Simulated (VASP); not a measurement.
Input of a VASP 6.6.1 run:

INCAR

```
SYSTEM = Hf
  ALGO = Normal
  EDIFF = 1E-6
  EDIFFG = -0.02
  ENCUT = 600
  GGA = PE
  IBRION = 2
  ISIF = 3
  ISMEAR = 0
  LASPH = .TRUE.
  LCHARG = .FALSE.
  LREAL = .FALSE.
  LWAVE = .FALSE.
  NELM = 60
  NSW = 90
  PREC = Accurate
  SIGMA = 0.1
```

The input KPOINTS:

```
k-points
0
G
  14 14 14
  0 0 0
```

Contents of POSCAR:

```
Hf
1.0
    0.0000000000      2.2200000000      2.2200000000
    2.2200000000      0.0000000000      2.2200000000
    2.2200000000      2.2200000000      0.0000000000
Hf
1
Direct
    0.0000000000      0.0000000000      0.0000000000
```

Potentials or basis: VASP PAW PBE potentials, release 64 (Hf_pv).

Command:

```console
$ cat potpaw_PBE.64/Hf_pv/POTCAR > POTCAR
$ mpirun -np 1 vasp_std > vasp.out
```

Problem. Predict the space group after relaxing (to 0.1 Å).

Solution. Fm-3m (No. 225).

Problem. What does it give for the relaxed volume?

Solution. 22.47 Å³/atom.

Problem. Predict the band gap on the k mesh.

Solution. Zero (bands 5 and 6 overlap by 2.05 eV).

The path:
| step | energy change (eV) | largest force (eV/Å) | pressure (GPa) | volume (Å³) |
| --- | --- | --- | --- | --- |
| 1 | 0.0000 | 0.0000 | 2.82 | 21.88 |
| 2 | 0.0008 | 0.0000 | -2.81 | 23.13 |
| 3 | -0.0051 | 0.0000 | -0.01 | 22.47 |

Caveat: spin-orbit coupling is left out, which moves the levels of the heavy elements. PBE usually gives volumes a little too large and moduli too small.

The PBE cell relaxation behind this needed 29 s on one MPI rank of AMD EPYC 9R45 (Zen 5). The host was shared, so the time is rough.
